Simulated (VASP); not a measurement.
A run of VASP 6.6.1 is set up as follows.

POSCAR

```
BAs
1.0
    0.0000000000      2.3918698977      2.3918698977
    2.3918698977      0.0000000000      2.3918698977
    2.3918698977      2.3918698977      0.0000000000
B As
1 1
Direct
    0.0000000000      0.0000000000      0.0000000000
    0.2500000000      0.2500000000      0.2500000000
```

Contents of INCAR.step1:

```
SYSTEM = BAs
ALGO = Normal
EDIFF = 1E-5
ENCUT = 550
GGA = PE
GGA_COMPAT = .False.
ISMEAR = 0
LASPH = .True.
LCHARG = .False.
LREAL = .False.
LWAVE = .True.
NBANDS = 11
NELM = 120
PREC = Accurate
SIGMA = 0.01
```

Contents of INCAR.step2:

```
SYSTEM = BAs
ALGO = Normal
EDIFF = 1E-6
ENCUT = 550
GGA_COMPAT = .False.
ISIF = 2
ISMEAR = 0
ISTART = 1
LASPH = .True.
LCHARG = .True.
LELF = .True.
LMIXTAU = .True.
LREAL = .False.
LVHAR = .True.
LWAVE = .False.
METAGGA = R2SCAN
NBANDS = 11
NELM = 120
PREC = Accurate
SIGMA = 0.01
```

The input KPOINTS:

```
k-points
0
Gamma
  6 6 6
  0 0 0
```

Potentials or basis: VASP PAW PBE potentials, release 64 (B, As).

Run with:

```bash
$ cat potpaw_PBE.64/B/POTCAR potpaw_PBE.64/As/POTCAR > POTCAR
$ cp INCAR.step1 INCAR
$ mpirun -np 1 vasp_std > vasp.out
$ cp INCAR.step2 INCAR
$ mpirun -np 1 vasp_std > vasp.out
```

(1) Predict the band gap on the k mesh.

(2) What does it give for the pressure?

## Answers

(1) 1.47 eV, indirect (least direct gap 3.44 eV).

(2) 0.3 GPa.

Caveat: the PAW data sets were made with another functional, which shifts forces and pressure a little.

Cost: the r2SCAN single point behind this (2 atoms in its input) took 22 s of wall time on one MPI rank of Intel Xeon Platinum 8375C (Ice Lake). The host was shared, so the time is rough.
